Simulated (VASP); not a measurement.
Cr: single point with PBE

The system is Cr.

```
Cr
1.0
     1.99406   -4.35930    0.00000
     1.99406    4.35930    0.00000
     0.00000    0.00000    2.77420
Cr
4
Cartesian
  1.9941 3.2104 0.0002
  1.9941 -1.1489 1.3869
  1.9941 -3.2104 2.7740
  1.9941 1.1489 1.3873
```

```
Program             : VASP 6.6.1
Task                : single point
Functional          : PBE
Potentials or basis : VASP PAW PBE potentials, release 64 (Cr_pv)
Cutoff              : 520 eV
k mesh              : 6 × 6 × 4
Occupations         : gaussian, width 0.1 eV
Spin                : no spin polarisation
```

| Item | Value |
| --- | --- |
| Pressure | -0.2 GPa |
| Largest force | 0.009 eV/Å |
| Band gap on the k mesh | zero (bands 24 and 25 overlap by 0.89 eV) |

Forces in eV/Å, atoms in the order of the input:
```
Cr   0.000 -0.009 -0.001
Cr   0.000 -0.009  0.001
Cr   0.000  0.009  0.001
Cr   0.000  0.009 -0.001
```

Stress tensor (GPa, compression positive):
```
-0.27  0.00  0.00
 0.00 -0.06  0.00
 0.00  0.00 -0.30
```

Levels at points of the mesh, in eV from the Fermi level:
| k point | band 20 | band 21 | band 22 | band 23 | band 24 | band 25 | band 26 | band 27 | band 28 | band 29 |
| --- | --- | --- | --- | --- | --- | --- | --- | --- | --- | --- |
| (0.00, 0.00, 0.00) | -1.70 | -1.69 | -1.40 | -0.23 | 0.11 | 0.85 | 0.86 | 1.15 | 1.21 | 1.43 |
| (0.50, 0.00, 0.00) | -0.93 | -0.64 | -0.64 | -0.64 | -0.64 | 0.04 | 0.04 | 0.35 | 0.35 | 0.74 |
| (0.50, 0.50, 0.00) | -1.00 | -0.76 | -0.43 | -0.42 | -0.14 | 0.26 | 1.01 | 1.05 | 1.15 | 1.16 |
| (0.00, 0.00, 0.50) | -1.86 | -1.36 | -1.36 | -0.49 | -0.49 | 0.62 | 0.62 | 0.70 | 0.70 | 0.78 |
| (0.50, 0.00, 0.50) | -2.35 | -0.36 | -0.36 | 0.17 | 0.17 | 0.76 | 0.76 | 1.76 | 1.76 | 2.08 |
| (0.50, 0.50, 0.50) | -2.16 | -1.48 | -1.48 | -0.49 | -0.49 | -0.02 | -0.02 | 0.79 | 0.79 | 1.81 |

Wall time 29 s on 1 thread of Intel(R) Xeon(R) 6975P-C (Granite Rapids), with other jobs on the host, peak memory 0.2 GiB.

Caveat: the k points lie up to 0.57 Å⁻¹ apart, too coarse for converged energies and pressures of a metal; the run has no spin polarisation. Spin polarisation is off, so any magnetic state and its effect on volume and gap are missing.
